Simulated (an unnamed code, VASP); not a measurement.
# CeO2 in VASP and in the unnamed code

```xyz
3
Lattice="0.0000 2.7139 2.7139 2.7139 0.0000 2.7139 2.7139 2.7139 0.0000" Properties=species:S:1:pos:R:3 pbc="T T T"
Ce    0.0000    0.0000    0.0000
O     1.3570    1.3570    1.3570
O     4.0709    4.0709    4.0709
```

Alike in both runs: task single point; functional r2SCAN; k mesh 11 × 11 × 11; occupations fermi-dirac, width 0.1 eV; no spin polarisation.

```csv
,VASP,unnamed code
version,VASP 6.6.1,unnamed-code development build
potentials or method,"VASP PAW PBE potentials, release 64 (Ce, O), cutoff 520 eV","plane waves, PAW datasets (generated hard set"
valence electrons in the cell,24,34
```

VASP gave:

| Item | Value |
| --- | --- |
| gap on the k mesh at the Fermi level (eV) | 2.19 |

Problem. Estimate the unnamed code's values.

Solution. gap on the k mesh at the Fermi level (eV): 2.25.

VASP's potentials were made for PBE, not for r2SCAN. VASP's potentials hold 24 valence electrons a cell and the unnamed code's 34, so a difference there can come from the potentials and not from the codes. The unnamed code's warnings: stress scf threshold loose.

Neither program's run includes spin-orbit coupling.

The command was `mpirun -np 1 vasp_std > vasp.out`.
